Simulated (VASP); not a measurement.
Input of a VASP 6.6.1 run:

The input INCAR:

```
  PREC = Accurate
  ENCUT = 600
  EDIFF = 1E-6
  ISMEAR = 0
  SIGMA = 0.1
  LREAL = F
  LASPH = T
  NELM = 120
  ALGO = Normal
  ISIF = 2
  LWAVE = F
  LCHARG = F
  GGA = PE
  NBANDS = 32
  GGA_COMPAT = F
```

The input KPOINTS:

```
Automatic mesh
0
Gamma
  6 6 4
```

POSCAR

```
ScF5
1.0
    4.9966917800      0.0000000000      0.0000000000
   -2.4983458900      4.3272620100      0.0000000000
    0.0000000000      0.0000000000      3.8239483300
Sc F
1 5
Direct
    0.0000000000      0.0000000000      0.0000000000
    0.5000000000      0.5000000000      0.5000000000
    0.6666666700      0.3333333300      0.0000000000
    0.0000000000      0.5000000000      0.5000000000
    0.3333333300      0.6666666700      0.0000000000
    0.5000000000      0.0000000000      0.5000000000
```

Potentials or basis: VASP PAW PBE potentials, release 64 (Sc_sv, F).

Run with:

```sh
$ cat potpaw_PBE.64/Sc_sv/POTCAR potpaw_PBE.64/F/POTCAR > POTCAR
$ mpirun -np 1 vasp_std > vasp.out
```

Problem. What does it give for the pressure?

Solution. -12.7 GPa.

Problem. What does it give for the band gap on the k mesh?

Solution. Zero (bands 23 and 24 overlap by 0.26 eV).

Stress tensor (GPa, compression positive):
```
-22.48   0.00   0.00
  0.00 -22.48   0.00
  0.00   0.00   6.89
```

Caveat: the k points lie up to 0.41 Å⁻¹ apart.

Cost: the PBE single point behind this (6 atoms in its input) took 50 s of wall time on one MPI rank of Intel Xeon 8481C. The host was shared with other jobs.
